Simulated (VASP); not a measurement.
# Al2O3 (R3m) in VASP: a series of runs

Al2O3 is run at these levels: revPBE, PBE, LDA; tasks: single point.

Program: VASP 6.6.1. These are calculated values, not measurements. Logs are shortened: lines on timing, memory, paths and dates and some standing lists are left out, and cuts for length are marked.

**1. The cell of the first run**

It takes space group R3m (No. 160, trigonal). The conventional cell has a = 3.002 Å, b = 3.002 Å, c = 17.300 Å, α = 90.00°, β = 90.00°, γ = 120.00°. Within 2.5 Å of Al (site symmetry 3m) lie 6 O at 1.88 to 2.09 Å. Within 2.3 Å of Al (site symmetry 3m) lie 5 O at 1.73 to 1.96 Å. Within 2.3 Å of O (site symmetry 3m) lie 3 Al at 1.73 Å. Within 2.7 Å of O (site symmetry 3m) lie 4 Al at 1.92 to 2.09 Å and 6 O at 2.56 to 2.61 Å. O (site symmetry 3m) has 4 Al at 1.88 to 1.96 Å and 6 O at 2.56 to 2.60 Å within 2.6 Å.

**2. Single point, revPBE**

INCAR reads:

```
ALGO = Normal
EDIFF = 1E-6
ENCUT = 600
GGA = RE
GGA_COMPAT = False
ISIF = 2
ISMEAR = 0
LASPH = True
LCHARG = False
LREAL = False
LWAVE = False
NBANDS = 20
NELM = 120
PREC = Accurate
SIGMA = 0.1
```

KPOINTS reads:

```
k-points
0
Gamma
  3 3 3
```

POSCAR reads:

```
Al2O3
1.0
    1.5008432480      0.8665122532      5.7667137800
   -1.5008432480      0.8665122532      5.7667137800
    0.0000000000     -1.7330245065      5.7667137800
Al O
2 3
Direct
    0.8186218792      0.8186218792      0.8186218792
    0.3067396100      0.3067396100      0.3067396100
    0.9718274100      0.9718274100      0.9718274100
    0.4178758700      0.4178758700      0.4178758700
    0.1934948100      0.1934948100      0.1934948100
```

Potentials or basis: VASP PAW PBE potentials, release 64 (Al, O).

Command:

```
$ cat potpaw_PBE.64/Al/POTCAR potpaw_PBE.64/O/POTCAR > POTCAR
$ mpirun -np 1 vasp_std > vasp.out
```

OUTCAR:

```text
EDIFF = 1E-6
   ENCUT = 600
   GGA = RE
   ISIF = 2
   ISMEAR = 0
   LASPH = True
   LREAL = False
   NELM = 120
   PREC = Accurate

 ion  position               nearest neighbor table
   1  0.819  0.819  0.819-   5 1.88   5 1.88   5 1.88   4 2.09   4 2.09   4 2.09   3 2.65   2 3.19
                             2 3.19   2 3.19
   2  0.307  0.307  0.307-   3 1.73   3 1.73   3 1.73   4 1.92   5 1.96   1 3.19   1 3.19   1 3.19

   3  0.972  0.972  0.972-   2 1.73   2 1.73   2 1.73   1 2.65
   4  0.418  0.418  0.418-   2 1.92   1 2.09   1 2.09   1 2.09
   5  0.193  0.193  0.193-   1 1.88   1 1.88   1 1.88   2 1.96

  LATTYP: Found a trigonal (rhomboedric) cell.
 ALAT       =     6.0214916558
 COS(alpha) =     0.8757511181

  Lattice vectors:

 A1 = (   1.5008432480,   0.8665122532,   5.7667137800)
 A2 = (  -1.5008432480,   0.8665122532,   5.7667137800)
 A3 = (   0.0000000000,  -1.7330245065,   5.7667137800)

Analysis of symmetry for initial positions (statically):
=====================================================================
 Subroutine PRICEL returns:
 Original cell was already a primitive cell.

 Routine SETGRP: Setting up the symmetry group for a
 trigonal (rhombohedral) supercell.

 Subroutine GETGRP returns: Found  6 space group operations
 (whereof  6 operations were pure point group operations)
 out of a pool of 12 trial point group operations.

The static configuration has the point symmetry C_3v.

Analysis of symmetry for dynamics (positions and initial velocities):
=====================================================================
 Subroutine PRICEL returns:
 Original cell was already a primitive cell.

 Routine SETGRP: Setting up the symmetry group for a
 trigonal (rhombohedral) supercell.

 Subroutine GETGRP returns: Found  6 space group operations
 (whereof  6 operations were pure point group operations)
 out of a pool of 12 trial point group operations.

The dynamic configuration has the point symmetry C_3v.

 Subroutine INISYM returns: Found  6 space group operations
 (whereof  6 operations are pure point group operations),
 and found     1 'primitive' translations

----------------------------------------------------------------------------------------

                                     Primitive cell

  volume of cell :      44.9976

  direct lattice vectors                    reciprocal lattice vectors
     1.500843248  0.866512253  5.766713780     0.333146050  0.192341962  0.057802996
    -1.500843248  0.866512253  5.766713780    -0.333146050  0.192341962  0.057802996
     0.000000000 -1.733024507  5.766713780     0.000000000 -0.384683923  0.057802996

  length of vectors
     6.021491656  6.021491656  6.021491656     0.389002452  0.389002452  0.389002452

  position of ions in fractional coordinates (direct lattice)
     0.818621879  0.818621879  0.818621879
     0.306739610  0.306739610  0.306739610
     0.971827410  0.971827410  0.971827410
     0.417875870  0.417875870  0.417875870
     0.193494810  0.193494810  0.193494810

  ion indices of the primitive-cell ions
   primitive index   ion index
                 1           1
                 2           2
                 3           3
                 4           4
                 5           5

----------------------------------------------------------------------------------------

 KPOINTS: k-points

Automatic generation of k-mesh.
 Grid dimensions read from file:
 generate k-points for:    3    3    3

 Generating k-lattice:

  Cartesian coordinates                     Fractional coordinates (reciprocal lattice)
     0.111048683  0.064113987  0.019267665     0.333333333  0.000000000  0.000000000
    -0.111048683  0.064113987  0.019267665     0.000000000  0.333333333  0.000000000
     0.000000000 -0.128227974  0.019267665     0.000000000  0.000000000  0.333333333

  Length of vectors
     0.129667484  0.129667484  0.129667484

  Shift w.r.t. Gamma in fractional coordinates (k-lattice)
     0.000000000  0.000000000  0.000000000

 Subroutine IBZKPT returns following result:
 ===========================================

 Found      6 irreducible k-points:

 Following reciprocal coordinates:
            Coordinates               Weight
  0.000000  0.000000  0.000000      1.000000
  0.333333 -0.000000 -0.000000      6.000000
  0.333333  0.333333 -0.000000      6.000000
 -0.333333  0.333333  0.000000      6.000000
  0.333333  0.333333  0.333333      2.000000
 -0.333333  0.333333  0.333333      6.000000
   k-points           NKPTS =      6   k-points in BZ     NKDIM =      6   number of bands    NBANDS=     20
   number of dos      NEDOS =    301   number of ions     NIONS =      5
   total plane-waves  NPLWV = 110592
   dimension x,y,z NGX =    48 NGY =   48 NGZ =   48
   dimension x,y,z NGXF=    96 NGYF=   96 NGZF=   96
   ions per type =               2   3
   NGX,Y,Z   is equivalent  to a cutoff of  13.25, 13.25, 13.25 a.u.
   NGXF,Y,Z  is equivalent  to a cutoff of  26.50, 26.50, 26.50 a.u.
 SYSTEM =  unknown system
   PREC   = accura    normal or accurate (medium, high low for compatibility)
   ISTART =      0    job   : 0-new  1-cont  2-samecut
   ICHARG =      2    charge: 1-file 2-atom 10-const
   ISPIN  =      1    spin polarized calculation?
   LNONCOLLINEAR =      F non collinear calculations
   LSORBIT =      F    spin-orbit coupling
   LASPH  =      T    aspherical Exc in radial PAW
   ENCUT  =  600.0 eV  44.10 Ry    6.64 a.u.  12.03 12.03 12.03*2*pi/ulx,y,z
   NELM   =    120;   NELMIN=  2; NELMDL= -5     # of ELM steps
   EDIFF  = 0.1E-05   stopping-criterion for ELM
   LREAL  =      F    real-space projection
   EDIFFG = 0.1E-04   stopping-criterion for IOM
   NSW    =      0    number of steps for IOM
   IBRION =     -1    ionic relax: 0-MD 1-quasi-New 2-CG
   NFREE  =      0    steps in history (QN), initial steepest desc. (CG)
   ISIF   =      2    stress and relaxation
   ISYM   =      2    0-nonsym 1-usesym 2-fastsym
   POTIM  = 0.5000    time-step for ionic-motion
   TEBEG  =    0.0;   TEEND  =   0.0 temperature during run
   PSTRESS=    0.0 pullay stress
   NELECT =      24.0000    total number of electrons
   NUPDOWN=      -1.0000    fix difference up-down
   EMIN   =  10.00;   EMAX   =-10.00  energy-range for DOS
   EFERMI =   0.00;   METHOD = LEGACY
   ISMEAR =     0;   SIGMA  =   0.10  broadening in eV -4-tet -1-fermi 0-gaus
   EFERMI_NEDOS =   21; number of points for ismear=-14 and -15
   IALGO  =     38    algorithm
   IMIX   =      4    mixing-type and parameters
     AMIX     =   0.40;   BMIX     =  1.00
     AMIX_MAG =   1.60;   BMIX_MAG =  1.00
  volume/ion in A,a.u.               =       9.00        60.73
  Fermi-wavevector in a.u.,A,eV,Ry     =   1.327645  2.508886 23.982196  1.762642
  Thomas-Fermi vector in A             =   2.456942
   LORBIT       =      0    0 simple, 1 ext, 2 COOP (PROOUT), +10 PAW based schemes
   GGA     = RE    functional components
   LHFCALC =     F    Hartree Fock is set to
   AEXX    =    0.0000 exact exchange contribution
   IVDW    =     0    specifies the selected vdW correction
   LEPSILON=     F    determine dielectric tensor
   LRPA    =     F    only Hartree local field effects (RPA)
 non-spin polarized calculation
 Gauss-broadening in eV      SIGMA  =   0.10
  energy-cutoff  :      600.00
  volume of cell :       45.00
 maximum number of plane-waves:      1520
   NGX = 23   NGY = 23   NGZ = 23

 number of electron      24.0000000 magnetization

 Free energy of the ion-electron system (eV)
  ---------------------------------------------------
  ext. energy  EPLUGINS =         0.00000000
  ---------------------------------------------------
  free energy    TOTEN  =       -34.79091324 eV

  energy without entropy =      -34.79091324  energy(sigma->0) =      -34.79091324

 E-fermi :   7.1105     XC(G=0): -11.2012

 val. band max:        6.5912026099   @ k =   0.0000   0.0000   0.0000
 cond. band min:      10.7358956701   @ k =   0.0000   0.0000   0.0000
 fundamental gap:      4.1446930602
 Fermi energy:         7.1105300707

 k-point     1 :       0.0000    0.0000    0.0000
  band No.  band energies     occupation
      1     -13.7964      2.00000
      2     -12.2351      2.00000
      3      -9.7871      2.00000
      4       1.0990      2.00000
      5       2.1309      2.00000
      6       2.3148      2.00000
      7       2.3148      2.00000
      8       3.5095      2.00000
      9       3.5095      2.00000
     10       6.4678      2.00000
     11       6.5912      2.00000
     12       6.5912      2.00000
     13      10.7359      0.00000
     14      13.8157      0.00000
     15      14.9767      0.00000
     16      18.7259      0.00000
     17      18.7259      0.00000
     18      20.3895      0.00000
     19      20.3895      0.00000
     20      20.4570      0.00000

 k-point     2 :       0.3333   -0.0000   -0.0000
  band No.  band energies     occupation
      1     -12.8784      2.00000
      2     -11.8796      2.00000
      3      -9.4215      2.00000
      4      -0.5687      2.00000
      5       0.3990      2.00000
      6       1.8112      2.00000
      7       1.8736      2.00000
      8       3.0470      2.00000
      9       3.5134      2.00000
     10       4.8403      2.00000
     11       5.6699      2.00000
     12       6.2809      2.00000
     13      13.2881      0.00000
     14      14.6933      0.00000
     15      16.2571      0.00000
     16      17.5790      0.00000
     17      18.4568      0.00000
     18      19.6120      0.00000
     19      20.4781      0.00000
     20      21.5256      0.00000

 k-point     3 :       0.3333    0.3333   -0.0000
  band No.  band energies     occupation
      1     -12.8494      2.00000
      2     -11.9264      2.00000
      3      -9.4022      2.00000
      4      -0.5886      2.00000
      5       0.4117      2.00000
      6       1.7525      2.00000
      7       1.8125      2.00000
      8       3.1647      2.00000
      9       3.7587      2.00000
     10       4.9625      2.00000
     11       5.3360      2.00000
     12       6.1999      2.00000
     13      13.3626      0.00000
     14      14.7573      0.00000
     15      15.8405      0.00000
     16      17.7609      0.00000
     17      18.5590      0.00000
     18      19.3139      0.00000
     19      20.7390      0.00000
     20      21.2155      0.00000

 k-point     4 :      -0.3333    0.3333    0.0000
  band No.  band energies     occupation
      1     -12.2169      2.00000
      2     -11.8098      2.00000
      3      -9.2619      2.00000
      4      -0.4066      2.00000
      5      -0.1168      2.00000
      6       0.3954      2.00000
      7       1.4008      2.00000
      8       2.4299      2.00000
      9       3.5400      2.00000
     10       4.6121      2.00000
     11       5.1343      2.00000
     12       5.9345      2.00000
     13      14.5559      0.00000
     14      16.4707      0.00000
     15      16.7297      0.00000
     16      17.9893      0.00000
     17      18.1059      0.00000
     18      18.4742      0.00000
     19      20.8807      0.00000
     20      21.2065      0.00000

 k-point     5 :       0.3333    0.3333    0.3333
  band No.  band energies     occupation
      1     -13.6788      2.00000
      2     -12.4890      2.00000
      3      -9.6006      2.00000
      4       0.3828      2.00000
      5       2.3009      2.00000
      6       2.3009      2.00000
      7       3.4658      2.00000
      8       3.5349      2.00000
      9       3.5349      2.00000
     10       5.4153      2.00000
     11       6.5763      2.00000
     12       6.5763      2.00000
     13      11.6988      0.00000
     14      13.2424      0.00000
     15      14.6929      0.00000
     16      18.8671      0.00000
     17      18.8671      0.00000
     18      20.1446      0.00000
     19      20.1446      0.00000
     20      20.8623      0.00000

 k-point     6 :      -0.3333    0.3333    0.3333
  band No.  band energies     occupation
      1     -12.8057      2.00000
      2     -11.9878      2.00000
      3      -9.3962      2.00000
      4      -0.3642      2.00000
      5       0.6000      2.00000
      6       1.5548      2.00000
      7       1.7656      2.00000
      8       2.9233      2.00000
      9       3.1379      2.00000
     10       5.2838      2.00000
     11       5.8062      2.00000
     12       6.2175      2.00000
     13      13.2345      0.00000
     14      14.4051      0.00000
     15      16.3651      0.00000
     16      17.5443      0.00000
     17      18.4800      0.00000
     18      19.8557      0.00000
     19      20.4671      0.00000
     20      21.3006      0.00000

------------------------ aborting loop because EDIFF is reached ----------------------------------------

  FORCE on cell =-STRESS in cart. coord.  units (eV):
  Direction    XX          YY          ZZ          XY          YZ          ZX
  --------------------------------------------------------------------------------------
  -------------------------------------------------------------------------------------
  Total        4.8095052      4.8095052      0.8989885      0.0000000     -0.0000000      0.0000000
  in kB      171.2463350    171.2463350     32.0092152      0.0000000     -0.0000000      0.0000000
  external PRESSURE =     124.8339617 kB  Pullay stress =       0.0000000 kB

 VOLUME and BASIS-vectors are now :
 -----------------------------------------------------------------------------
  energy-cutoff  :      600.00
  volume of cell :       45.00
      direct lattice vectors                 reciprocal lattice vectors
     1.500843248  0.866512253  5.766713780     0.333146050  0.192341962  0.057802996
    -1.500843248  0.866512253  5.766713780    -0.333146050  0.192341962  0.057802996
     0.000000000 -1.733024507  5.766713780     0.000000000 -0.384683923  0.057802996

 POSITION                                       TOTAL-FORCE (eV/Angst)
 -----------------------------------------------------------------------------------
      0.00000     -0.00000     14.16227         0.000000      0.000000     -4.135892
      0.00000     -0.00000      5.30664         0.000000     -0.000000      2.147861
      0.00000     -0.00000     16.81275         0.000000      0.000000     -0.967800
      0.00000     -0.00000      7.22931         0.000000     -0.000000      1.201299
      0.00000     -0.00000      3.34749         0.000000     -0.000000      1.754532
 -----------------------------------------------------------------------------------
    total drift:                                0.000000      0.000000     -0.000059

  FREE ENERGIE OF THE ION-ELECTRON SYSTEM (eV)
  ---------------------------------------------------
  free  energy   TOTEN  =       -34.7909132392 eV

  energy  without entropy=      -34.7909132392  energy(sigma->0) =      -34.79091324
```

It took 46 s on 1 thread of Intel Xeon Platinum 8375C at 2.90GHz (Ice Lake), shared host; peak memory 0.29 GiB.

Results:

| Property | Result |
| --- | --- |
| Free energy | -34.7909 eV |
| Pressure | 12.5 GPa |
| Largest force | 4.136 eV/Å |
| Band gap on the k mesh | 4.14 eV |

Forces in eV/Å, atoms in the order of the input:
```
Al   0.000  0.000 -4.136
Al   0.000  0.000  2.148
O    0.000  0.000 -0.968
O    0.000  0.000  1.201
O    0.000  0.000  1.755
```

Caveat: the k points lie up to 0.81 Å⁻¹ apart; the PAW data sets were made with another functional, which shifts forces and pressure a little.

**3. Single point, PBE**

This run uses another cell than the first one, of 9.90 Å³/atom.

INCAR reads:

```
PREC = Accurate ; ENCUT = 600
EDIFF = 1E-6 ; ISMEAR = 0
SIGMA = 0.1 ; LREAL = False
LASPH = True ; NELM = 120
ALGO = Normal ; ISIF = 2
LWAVE = False ; LCHARG = True
GGA = PE ; LELF = True
LVHAR = True ; NBANDS = 20
GGA_COMPAT = False
```

KPOINTS reads:

```
regular mesh
0
Gamma
  3 3 3
```

POSCAR reads:

```
Al2O3
1.0
    1.5492906413      0.8944833688      5.9528639666
   -1.5492906413      0.8944833688      5.9528639666
    0.0000000000     -1.7889667377      5.9528639666
Al O
2 3
Direct
    0.8070612800      0.8070612800      0.8070612800
    0.3067396100      0.3067396100      0.3067396100
    0.9718274100      0.9718274100      0.9718274100
    0.4178758700      0.4178758700      0.4178758700
    0.1934948100      0.1934948100      0.1934948100
```

Potentials or basis: VASP PAW PBE potentials, release 64 (Al, O).

Command:

```
$ cat potpaw_PBE.64/Al/POTCAR potpaw_PBE.64/O/POTCAR > POTCAR
$ mpirun -np 1 vasp_std > vasp.out
```

Run time: 66 s. Hardware: 1 thread of Intel Xeon Platinum 8375C at 2.90GHz (Ice Lake), shared host; peak memory 0.31 GiB.

Results (log left out):

```yaml
Free_energy: -36.7829 eV
Pressure: -11.9 GPa
Largest_force: 0.172 eV/Å
Band_gap_on_the_k_mesh: 3.47 eV
```

Forces in eV/Å, atoms in the order of the input:
```
Al   0.000  0.000  0.008
Al   0.000  0.000  0.031
O    0.000  0.000  0.001
O    0.000  0.000  0.131
O    0.000  0.000 -0.172
```

Stress tensor (GPa, compression positive):
```
-12.25   0.00   0.00
  0.00 -12.25   0.00
  0.00   0.00 -11.27
```

Levels at points of the mesh, in eV from the valence-band top:
```csv
k point,band 9,band 10,band 11,band 12,band 13,band 14,band 15,band 16
"(0.00, 0.00, 0.00)",-1.63,-0.88,-0.88,0.00,3.47,6.95,7.28,11.78
```

Caveat: the k points lie up to 0.79 Å⁻¹ apart.

**4. Single point, PBE**

INCAR reads:

```
PREC = Accurate ; ENCUT = 600
EDIFF = 1E-6 ; ISMEAR = 0
SIGMA = 0.1 ; LREAL = False
LASPH = True ; NELM = 120
ALGO = Normal ; ISIF = 2
LWAVE = False ; LCHARG = False
GGA = PE ; NBANDS = 20
ISYM = 0 ; GGA_COMPAT = False
```

KPOINTS reads:

```
Automatic mesh
0
Gamma
  2 3 2
  0.5 0.5 0
```

POSCAR, as its differences from that of step 3:

```diff
@@ -2,5 +2,5 @@
 1.0
-    1.5492906413      0.8944833688      5.9528639666
-   -1.5492906413      0.8944833688      5.9528639666
-    0.0000000000     -1.7889667377      5.9528639666
+    1.5008432480      0.8665122532      5.7667137800
+   -1.5008432480      0.8665122532      5.7667137800
+    0.0000000000     -1.7330245065      5.7667137800
 Al O
```

Command:

```
$ cat potpaw_PBE.64/Al/POTCAR potpaw_PBE.64/O/POTCAR > POTCAR
$ mpirun -np 1 vasp_std > vasp.out
```

It took 36 s on 1 thread of Intel Xeon Platinum 8375C at 2.90GHz (Ice Lake), shared host; peak memory 0.29 GiB.

Results (log left out):

- Free energy: -37.1632 eV
- Pressure: 6.8 GPa
- Largest force: 0.198 eV/Å
- Band gap on the k mesh: 6.95 eV

Forces in eV/Å, atoms in the order of the input:
```
Al   0.021 -0.005 -0.035
Al  -0.097  0.056 -0.001
O    0.176 -0.091 -0.005
O   -0.088  0.032 -0.118
O   -0.011  0.007  0.160
```

Stress tensor (GPa, compression positive):
```
 7.56 -2.98  0.36
-2.98  4.22 -0.17
 0.36 -0.17  8.64
```

Levels at points of the mesh, in eV from the valence-band top:
| k point | band 9 | band 10 | band 11 | band 12 | band 13 | band 14 | band 15 | band 16 |
| --- | --- | --- | --- | --- | --- | --- | --- | --- |
| (0.25, 0.17, 0.00) | -1.57 | -1.22 | -0.61 | 0.00 | 6.95 | 8.91 | 9.76 | 12.03 |

Caveat: the k points lie up to 1.11 Å⁻¹ apart; a shifted mesh leaves out Γ, where band edges can lie. A k mesh can miss the band edges.

[end of part 1 of 2]
